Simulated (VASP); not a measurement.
A run of VASP 6.6.1:

POSCAR

```
AlAu
1.0
    3.2239420000      0.0000000000      0.0000000000
    0.0000000000      3.2239420000      0.0000000000
    0.0000000000      0.0000000000      3.2239420000
Al Au
1 1
Direct
    0.0250000000      0.0250000000      0.0250000000
    0.4750000000      0.4750000000      0.4750000000
```

INCAR.step1

```
  PREC = Accurate
  ENCUT = 520
  ISMEAR = -1
  SIGMA = 0.05
  LREAL = F
  LASPH = T
  NELM = 60
  NBANDS = 14
  GGA = PE
  ALGO = Normal
  EDIFF = 1E-4
  LWAVE = T
  LCHARG = F
```

The input INCAR.step2:

```
  PREC = Accurate
  ENCUT = 520
  EDIFF = 1E-8
  ISMEAR = -1
  SIGMA = 0.05
  LREAL = F
  LASPH = T
  NELM = 60
  ALGO = Normal
  ISIF = 2
  LWAVE = F
  LCHARG = F
  METAGGA = R2SCAN
  LMIXTAU = T
  LEFG = T
  NBANDS = 14
  ISTART = 1
```

Contents of KPOINTS:

```
Automatic mesh
0
Gamma
  9 9 9
```

Potentials or basis: VASP PAW PBE potentials, release 64 (Al, Au).

Command:

```console
$ cat potpaw_PBE.64/Al/POTCAR potpaw_PBE.64/Au/POTCAR > POTCAR
$ cp INCAR.step1 INCAR
$ mpirun -np 1 vasp_std > vasp.out
$ cp INCAR.step2 INCAR
$ mpirun -np 1 vasp_std > vasp.out
```

Hardware: 1 thread of Intel(R) Xeon(R) 6975P-C (Granite Rapids), with other jobs on the host.

**Question.** How long does it take, and how much memory?

**Answer.** It took 37 s on 1 thread of Intel(R) Xeon(R) 6975P-C (Granite Rapids), with other jobs on the host, peak memory 0.17 GiB. Counts: k points 85.
